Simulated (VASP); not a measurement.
# ZnGeP2 (I-42d) in VASP: further runs, part 2 of 2

VASP 6.6.1. The steps go on from the part before.

### 3 Single point, r2SCAN (strain -2.0%)

POSCAR

```
ZnGeP2
1.0
   -2.6688737731      2.6688737731      5.2582741271
    2.6688737731     -2.6688737731      5.2582741271
    2.6688737731      2.6688737731     -5.2582741271
Zn Ge P
2 2 4
Direct
    0.7500000000      0.2500000000      0.5000000000
    0.0000000000      0.0000000000      0.0000000000
    0.2500000000      0.7500000000      0.5000000000
    0.5000000000      0.5000000000      0.0000000000
    0.1275549563      0.6250000000      0.0025549563
    0.8750000000      0.8724450437      0.4974450437
    0.3750000000      0.3775549563      0.5025549563
    0.6224450437      0.1250000000      0.9974450437
```

INCAR.step1

```
SYSTEM = ZnGeP2
  PREC = Accurate
  ENCUT = 550
  ISMEAR = 0
  SIGMA = 0.01
  LREAL = .False.
  LASPH = .True.
  NELM = 120
  NBANDS = 46
  GGA = PE
  ALGO = Normal
  EDIFF = 1E-5
  LWAVE = .True.
  LCHARG = .False.
  GGA_COMPAT = .False.
```

INCAR.step2

```
SYSTEM = ZnGeP2
  PREC = Accurate
  ENCUT = 550
  EDIFF = 1E-6
  ISMEAR = 0
  SIGMA = 0.01
  LREAL = .False.
  LASPH = .True.
  NELM = 120
  ALGO = Normal
  ISIF = 2
  LWAVE = .False.
  LCHARG = .False.
  METAGGA = R2SCAN
  LMIXTAU = .True.
  NBANDS = 46
  ISTART = 1
  GGA_COMPAT = .False.
```

KPOINTS

```
Automatic mesh
0
Gamma
  6 6 6
  0 0 0
```

Potentials or basis: VASP PAW PBE potentials, release 64 (Zn, Ge_d, P).

Started as:

```
cat potpaw_PBE.64/Zn/POTCAR potpaw_PBE.64/Ge_d/POTCAR potpaw_PBE.64/P/POTCAR > POTCAR
cp INCAR.step1 INCAR
mpirun -np 1 vasp_std > vasp.out
cp INCAR.step2 INCAR
mpirun -np 1 vasp_std > vasp.out
```

OUTCAR:

```text
SYSTEM = ZnGeP2
   PREC = Accurate
   ENCUT = 550
   EDIFF = 1E-6
   ISMEAR = 0
   LREAL = .False.
   LASPH = .True.
   NELM = 120
   ISIF = 2
   METAGGA = R2SCAN
   ISTART = 1

 ion  position               nearest neighbor table
   1  0.750  0.250  0.500-   5 2.31   6 2.31   7 2.31   8 2.31
   2  0.000  0.000  0.000-   7 2.31   5 2.31   8 2.31   6 2.31
   3  0.250  0.750  0.500-   5 2.29   6 2.29   7 2.29   8 2.29
   4  0.500  0.500  0.000-   7 2.29   6 2.29   5 2.29   8 2.29
   5  0.128  0.625  0.003-   3 2.29   4 2.29   1 2.31   2 2.31
   6  0.875  0.872  0.497-   3 2.29   4 2.29   2 2.31   1 2.31
   7  0.375  0.378  0.503-   4 2.29   3 2.29   2 2.31   1 2.31
   8  0.622  0.125  0.997-   3 2.29   4 2.29   1 2.31   2 2.31

  LATTYP: Found a body centered tetragonal cell.
 ALAT       =     5.3377475462
 C/A-ratio  =     1.9702221139

  Lattice vectors:

 A1 = (  -2.6688737731,   2.6688737731,   5.2582741271)
 A2 = (   2.6688737731,  -2.6688737731,   5.2582741271)
 A3 = (   2.6688737731,   2.6688737731,  -5.2582741271)

Analysis of symmetry for initial positions (statically):
=====================================================================
 Subroutine PRICEL returns:
 Original cell was already a primitive cell.

 Routine SETGRP: Setting up the symmetry group for a
 body centered tetragonal supercell.

 Subroutine GETGRP returns: Found  8 space group operations
 (whereof  4 operations were pure point group operations)
 out of a pool of 16 trial point group operations.

The static configuration has the point symmetry S_4 .
 The point group associated with its full space group is D_2d.

Analysis of symmetry for dynamics (positions and initial velocities):
=====================================================================
 Subroutine PRICEL returns:
 Original cell was already a primitive cell.
[... 144 lines left out ...]
  Thomas-Fermi vector in A             =   2.414646
   LORBIT       =      0    0 simple, 1 ext, 2 COOP (PROOUT), +10 PAW based schemes
   METAGGA = R2SCAN    functional components
   LHFCALC =     F    Hartree Fock is set to
   AEXX    =    0.0000 exact exchange contribution
   IVDW    =     0    specifies the selected vdW correction
   LEPSILON=     F    determine dielectric tensor
   LRPA    =     F    only Hartree local field effects (RPA)
 non-spin polarized calculation
 Gauss-broadening in eV      SIGMA  =   0.01
  energy-cutoff  :      550.00
  volume of cell :      149.82
 maximum number of plane-waves:      4422
 NGX is ok and might be reduce to    50

 number of electron      71.9999993 magnetization

 Free energy of the ion-electron system (eV)
  ---------------------------------------------------
  ext. energy  EPLUGINS =         0.00000000
  ---------------------------------------------------
  free energy    TOTEN  =       -83.60667933 eV

  energy without entropy =      -83.60667933  energy(sigma->0) =      -83.60667933

 E-fermi :   4.9146     XC(G=0): -10.8546

 val. band max:        4.8469174248   @ k =   0.0000   0.0000   0.0000
 cond. band min:       6.2770269248   @ k =   0.5000   0.5000   0.5000
 fundamental gap:      1.4301095000
 Fermi energy:         4.9146264719

 k-point     1 :       0.0000    0.0000    0.0000
  band No.  band energies     occupation
      1     -20.8128      2.00000
      2     -20.8118      2.00000
      3     -20.8118      2.00000
      4     -20.8041      2.00000
      5     -20.7967      2.00000
      6     -20.7967      2.00000
[... 1165 lines left out ...]
     45       9.8447      0.00000
     46      10.4689      0.00000

 [... further k-points ...]

------------------------ aborting loop because EDIFF is reached ----------------------------------------

  FORCE on cell =-STRESS in cart. coord.  units (eV):
  Direction    XX          YY          ZZ          XY          YZ          ZX
  --------------------------------------------------------------------------------------
  -------------------------------------------------------------------------------------
  Total        5.3797534      5.3797534      5.4036985      0.0000000      0.0000000      0.0000000
  in kB       57.5325557     57.5325557     57.7886319      0.0000000      0.0000000      0.0000000
  external PRESSURE =      57.6179144 kB  Pullay stress =       0.0000000 kB

 VOLUME and BASIS-vectors are now :
 -----------------------------------------------------------------------------
  energy-cutoff  :      550.00
  volume of cell :      149.82
      direct lattice vectors                 reciprocal lattice vectors
    -2.668873773  2.668873773  5.258274127     0.000000000  0.187344941  0.095088234
     2.668873773 -2.668873773  5.258274127     0.187344941  0.000000000  0.095088234
     2.668873773  2.668873773 -5.258274127     0.187344941  0.187344941  0.000000000

 POSITION                                       TOTAL-FORCE (eV/Angst)
 -----------------------------------------------------------------------------------
     -0.00000      2.66887      2.62914        -0.000000      0.000000     -0.000000
      0.00000      0.00000      0.00000        -0.000000      0.000000     -0.000000
      2.66887     -0.00000      2.62914        -0.000000      0.000000     -0.000000
      0.00000      0.00000      5.25827        -0.000000      0.000000      0.000000
      1.33444     -1.32080      3.94371        -0.000000      0.015617     -0.000000
      1.32080      1.33444      6.57284        -0.015617      0.000000     -0.000000
      1.34807      1.33444      1.31457         0.015617      0.000000     -0.000000
      1.33444      3.98967     -1.31457        -0.000000     -0.015617     -0.000000
 -----------------------------------------------------------------------------------
    total drift:                               -0.000003     -0.000003     -0.000004

  FREE ENERGIE OF THE ION-ELECTRON SYSTEM (eV)
  ---------------------------------------------------
  free  energy   TOTEN  =       -83.6066793306 eV

  energy  without entropy=      -83.6066793306  energy(sigma->0) =      -83.60667933
```

OUTCAR.step1:

```text
SYSTEM = ZnGeP2
   PREC = Accurate
   ENCUT = 550
   ISMEAR = 0
   LREAL = .False.
   LASPH = .True.
[... 1424 lines left out ...]
      1.32080      1.33444      6.57284         0.062106      0.000000      0.000000
      1.34807      1.33444      1.31457        -0.062106      0.000000     -0.000000
      1.33444      3.98967     -1.31457        -0.000000      0.062106      0.000000
 -----------------------------------------------------------------------------------
    total drift:                               -0.000002     -0.000002     -0.000003

  FREE ENERGIE OF THE ION-ELECTRON SYSTEM (eV)
  ---------------------------------------------------
  free  energy   TOTEN  =       -34.2203956962 eV

  energy  without entropy=      -34.2203956962  energy(sigma->0) =      -34.22039570
```

OSZICAR.step1:

```text
N       E                     dE             d eps       ncg     rms          rms(c)
DAV:   1     0.722059341304E+03    0.72206E+03   -0.34234E+04  3350   0.309E+03
DAV:   2     0.986361051596E+02   -0.62342E+03   -0.59678E+03  2760   0.859E+02
DAV:   3    -0.266924110196E+02   -0.12533E+03   -0.12263E+03  3006   0.209E+02
DAV:   4    -0.353220464064E+02   -0.86296E+01   -0.85872E+01  3390   0.608E+01
DAV:   5    -0.355253998972E+02   -0.20335E+00   -0.20321E+00  3276   0.103E+01    0.117E+01
DAV:   6    -0.342833777850E+02    0.12420E+01   -0.33185E+00  3790   0.374E+01    0.809E+00
DAV:   7    -0.342294757274E+02    0.53902E-01   -0.24856E+00  3332   0.918E+00    0.365E+00
DAV:   8    -0.342228872561E+02    0.65885E-02   -0.96368E-02  3200   0.213E+00    0.150E+00
DAV:   9    -0.342200366238E+02    0.28506E-02   -0.24619E-02  3534   0.814E-01    0.216E-01
DAV:  10    -0.342201105086E+02   -0.73885E-04   -0.25372E-03  3456   0.425E-01    0.114E-01
DAV:  11    -0.342203004220E+02   -0.18991E-03   -0.25703E-04  3192   0.863E-02    0.708E-02
DAV:  12    -0.342203913739E+02   -0.90952E-04   -0.83606E-05  2656   0.416E-02    0.183E-02
DAV:  13    -0.342203956962E+02   -0.43223E-05   -0.68197E-06  2328   0.220E-02
   1 F= -.34220396E+02 E0= -.34220396E+02  d E =-.222264E-21
```

Wall time 34 min (1 thread of Oxide Virtual Turin-like, shared host); peak memory 0.46 GiB.

What came out:

```
Free energy            : -83.6067 eV
Pressure               : 5.8 GPa
Largest force          : 0.016 eV/Å
Band gap on the k mesh : 1.43 eV (least direct gap 1.49 eV)
```

Forces on the atoms (eV/Å):
```
Zn   0.000  0.000  0.000
Zn   0.000  0.000  0.000
Ge   0.000  0.000  0.000
Ge   0.000  0.000  0.000
P    0.000  0.016  0.000
P   -0.016  0.000  0.000
P    0.016  0.000  0.000
P    0.000 -0.016  0.000
```

Levels at points of the mesh, in eV from the valence-band top:
| k point | band 34 | band 35 | band 36 | band 37 | band 38 | band 39 |
| --- | --- | --- | --- | --- | --- | --- |
| (0.00, 0.00, 0.00) | -0.08 | -0.08 | 0.00 | 1.49 | 1.83 | 2.30 |
| (0.50, 0.00, 0.00) | -2.12 | -1.85 | -1.11 | 2.87 | 2.88 | 3.10 |
| (0.50, 0.50, 0.00) | -1.35 | -0.86 | -0.86 | 1.72 | 1.72 | 3.42 |
| (0.50, 0.50, 0.50) | -2.16 | -1.57 | -1.57 | 1.43 | 1.43 | 1.60 |

Caveat: the cell differs from its parent crystal (strain -2.0%); the cell stands under pressure; the PAW data sets were made with another functional, which shifts forces and pressure a little. A k mesh can miss the band edges.

### 4 Single point, r2SCAN (strain -1.0%)

POSCAR

```
ZnGeP2
1.0
   -2.6961071790      2.6961071790      5.3119299855
    2.6961071790     -2.6961071790      5.3119299855
    2.6961071790      2.6961071790     -5.3119299855
Zn Ge P
2 2 4
Direct
    0.7500000000      0.2500000000      0.5000000000
    0.0000000000      0.0000000000      0.0000000000
    0.2500000000      0.7500000000      0.5000000000
    0.5000000000      0.5000000000      0.0000000000
    0.1283709040      0.6250000000      0.0033709040
    0.8750000000      0.8716290960      0.4966290960
    0.3750000000      0.3783709040      0.5033709040
    0.6216290960      0.1250000000      0.9966290960
```

INCAR.step1

```
SYSTEM = ZnGeP2
ALGO     = Normal         ! electronic algorithm
EDIFF    = 1E-5           ! SCF threshold, eV
ENCUT    = 550            ! plane-wave cutoff, eV
GGA      = PE             ! functional
GGA_COMPAT= .FALSE.      
ISMEAR   = 0              ! smearing method
LASPH    = .TRUE.         ! aspherical terms in the spheres
LCHARG   = .FALSE.        ! write CHGCAR
LREAL    = .FALSE.        ! projectors in reciprocal space
LWAVE    = .TRUE.         ! write WAVECAR
NBANDS   = 46             ! bands
NELM     = 120            ! most SCF steps
PREC     = Accurate       ! precision mode
SIGMA    = 0.01           ! smearing width, eV
```

INCAR.step2

```
SYSTEM = ZnGeP2
ALGO     = Normal         ! electronic algorithm
EDIFF    = 1E-6           ! SCF threshold, eV
ENCUT    = 550            ! plane-wave cutoff, eV
GGA_COMPAT= .FALSE.      
ISIF     = 2              ! what is computed and relaxed
ISMEAR   = 0              ! smearing method
ISTART   = 1            
LASPH    = .TRUE.         ! aspherical terms in the spheres
LCHARG   = .FALSE.        ! write CHGCAR
LMIXTAU  = .TRUE.       
LREAL    = .FALSE.        ! projectors in reciprocal space
LWAVE    = .FALSE.        ! write WAVECAR
METAGGA  = R2SCAN         ! meta-GGA
NBANDS   = 46             ! bands
NELM     = 120            ! most SCF steps
PREC     = Accurate       ! precision mode
SIGMA    = 0.01           ! smearing width, eV
```

KPOINTS

```
k-points
0
G
  6 6 6
  0 0 0
```

Potentials or basis: VASP PAW PBE potentials, release 64 (Zn, Ge_d, P).

Started as:

```
cat potpaw_PBE.64/Zn/POTCAR potpaw_PBE.64/Ge_d/POTCAR potpaw_PBE.64/P/POTCAR > POTCAR
cp INCAR.step1 INCAR
mpirun -np 1 vasp_std > vasp.out
cp INCAR.step2 INCAR
mpirun -np 1 vasp_std > vasp.out
```

OUTCAR:

```text
SYSTEM = ZnGeP2
   EDIFF = 1E-6
   ENCUT = 550
   ISIF = 2
   ISMEAR = 0
   ISTART = 1
   LASPH = .TRUE.
   LREAL = .FALSE.
   METAGGA = R2SCAN
   NELM = 120
   PREC = Accurate

 ion  position               nearest neighbor table
   1  0.750  0.250  0.500-   5 2.33   6 2.33   7 2.33   8 2.33
   2  0.000  0.000  0.000-   7 2.33   5 2.33   8 2.33   6 2.33
   3  0.250  0.750  0.500-   5 2.31   8 2.31   7 2.31   6 2.31
   4  0.500  0.500  0.000-   6 2.31   7 2.31   5 2.31   8 2.31
   5  0.128  0.625  0.003-   3 2.31   4 2.31   2 2.33   1 2.33
   6  0.875  0.872  0.497-   4 2.31   3 2.31   2 2.33   1 2.33
   7  0.375  0.378  0.503-   4 2.31   3 2.31   1 2.33   2 2.33
   8  0.622  0.125  0.997-   3 2.31   4 2.31   1 2.33   2 2.33

  LATTYP: Found a body centered tetragonal cell.
 ALAT       =     5.3922143580
 C/A-ratio  =     1.9702221139

  Lattice vectors:

 A1 = (  -2.6961071790,   2.6961071790,   5.3119299855)
 A2 = (   2.6961071790,  -2.6961071790,   5.3119299855)
 A3 = (   2.6961071790,   2.6961071790,  -5.3119299855)

Analysis of symmetry for initial positions (statically):
[... 192 lines left out ...]
 fundamental gap:      1.4692968051
 Fermi energy:         4.6435468817

 k-point     1 :       0.0000    0.0000    0.0000
  band No.  band energies     occupation
      1     -21.0937      2.00000
      2     -21.0924      2.00000
      3     -21.0924      2.00000
      4     -21.0860      2.00000
      5     -21.0790      2.00000
      6     -21.0790      2.00000
[... 1165 lines left out ...]
     45       9.4809      0.00000
     46      10.0460      0.00000

 [... further k-points ...]

------------------------ aborting loop because EDIFF is reached ----------------------------------------

  FORCE on cell =-STRESS in cart. coord.  units (eV):
  Direction    XX          YY          ZZ          XY          YZ          ZX
  --------------------------------------------------------------------------------------
  -------------------------------------------------------------------------------------
  Total        2.5517911      2.5517911      2.5383774      0.0000000     -0.0000000      0.0000000
  in kB       26.4709219     26.4709219     26.3317752      0.0000000     -0.0000000      0.0000000
  external PRESSURE =      26.4245396 kB  Pullay stress =       0.0000000 kB

 VOLUME and BASIS-vectors are now :
 -----------------------------------------------------------------------------
  energy-cutoff  :      550.00
  volume of cell :      154.45
      direct lattice vectors                 reciprocal lattice vectors
    -2.696107179  2.696107179  5.311929985     0.000000000  0.185452568  0.094127747
     2.696107179 -2.696107179  5.311929985     0.185452568  0.000000000  0.094127747
     2.696107179  2.696107179 -5.311929985     0.185452568  0.185452568  0.000000000

 POSITION                                       TOTAL-FORCE (eV/Angst)
 -----------------------------------------------------------------------------------
      0.00000      2.69611      2.65596        -0.000000      0.000000      0.000000
      0.00000      0.00000      0.00000        -0.000000      0.000000      0.000000
      2.69611      0.00000      2.65596        -0.000000      0.000000     -0.000000
      0.00000      0.00000      5.31193        -0.000000      0.000000     -0.000000
      1.34805     -1.32988      3.98395        -0.000000      0.013948      0.000000
      1.32988      1.34805      6.63991        -0.013948      0.000000     -0.000000
      1.36623      1.34805      1.32798         0.013948      0.000000      0.000000
      1.34805      4.02598     -1.32798        -0.000000     -0.013948     -0.000000
 -----------------------------------------------------------------------------------
    total drift:                               -0.000006     -0.000006     -0.000008

  FREE ENERGIE OF THE ION-ELECTRON SYSTEM (eV)
  ---------------------------------------------------
  free  energy   TOTEN  =       -83.7275448079 eV

  energy  without entropy=      -83.7275448079  energy(sigma->0) =      -83.72754481
```

OUTCAR.step1:

```text
SYSTEM = ZnGeP2
   EDIFF = 1E-5
   ENCUT = 550
   GGA = PE
   ISMEAR = 0
[... 1424 lines left out ...]
      1.34805     -1.32988      3.98395         0.000000     -0.064954      0.000000
      1.32988      1.34805      6.63991         0.064954      0.000000     -0.000000
      1.36623      1.34805      1.32798        -0.064954      0.000000      0.000000
      1.34805      4.02598     -1.32798         0.000000      0.064954     -0.000000
 -----------------------------------------------------------------------------------
    total drift:                               -0.000004     -0.000004     -0.000007

  FREE ENERGIE OF THE ION-ELECTRON SYSTEM (eV)
  ---------------------------------------------------
  free  energy   TOTEN  =       -34.4137722002 eV

  energy  without entropy=      -34.4137722002  energy(sigma->0) =      -34.41377220
```

Wall time 36 min (1 thread of Oxide Virtual Turin-like, shared host); peak memory 0.47 GiB.

What came out:

| Quantity | Value |
| --- | --- |
| Free energy | -83.7275 eV |
| Pressure | 2.6 GPa |
| Largest force | 0.014 eV/Å |
| Band gap on the k mesh | 1.47 eV (least direct gap 1.56 eV) |

Forces in eV/Å, atoms in the order of the input:
```
Zn   0.000  0.000  0.000
Zn   0.000  0.000  0.000
Ge   0.000  0.000  0.000
Ge   0.000  0.000  0.000
P    0.000  0.014  0.000
P   -0.014  0.000  0.000
P    0.014  0.000  0.000
P    0.000 -0.014  0.000
```

Levels at points of the mesh, in eV from the valence-band top:
| k point | band 33 | band 34 | band 35 | band 36 | band 37 | band 38 | band 39 | band 40 |
| --- | --- | --- | --- | --- | --- | --- | --- | --- |
| (0.00, 0.00, 0.00) | -2.80 | -0.08 | -0.08 | 0.00 | 1.56 | 1.87 | 2.07 | 3.43 |
| (0.50, 0.00, 0.00) | -2.63 | -2.02 | -1.77 | -1.05 | 2.78 | 2.85 | 3.10 | 4.40 |
| (0.50, 0.50, 0.00) | -1.30 | -1.30 | -0.82 | -0.82 | 1.64 | 1.64 | 3.40 | 3.40 |
| (0.50, 0.50, 0.50) | -2.08 | -2.08 | -1.49 | -1.49 | 1.47 | 1.47 | 1.67 | 1.67 |

Caveat: the cell differs from its parent crystal (strain -1.0%); the PAW data sets were made with another functional, which shifts forces and pressure a little. A k mesh can miss the band edges.

### 5 Summary

```csv
cell,gap on the mesh (eV),pressure (GPa),largest force (eV/Å)
"a = 6.671 Å, angles 131.3, 131.3, 71.3°, 8 atoms, strain +1.0%",1.48,-2.4,0.01
"a = 6.473 Å, angles 131.3, 131.3, 71.3°, 8 atoms, strain -2.0%",1.43,5.8,0.02
"a = 6.539 Å, angles 131.3, 131.3, 71.3°, 8 atoms, strain -1.0%",1.47,2.6,0.01
```

Alike in all rows: task single point; level r2SCAN; potentials or basis VASP PAW PBE potentials, release 64 (Zn, Ge_d, P); no spin polarisation; k mesh 6 × 6 × 6; cutoff (eV) 550; smearing gaussian 0.01 eV.

Caveats: the PAW data sets were made with another functional, which shifts forces and pressure a little; the cell stands under pressure (at least some runs).

Absolute energies hang on the potentials; compare differences alone.
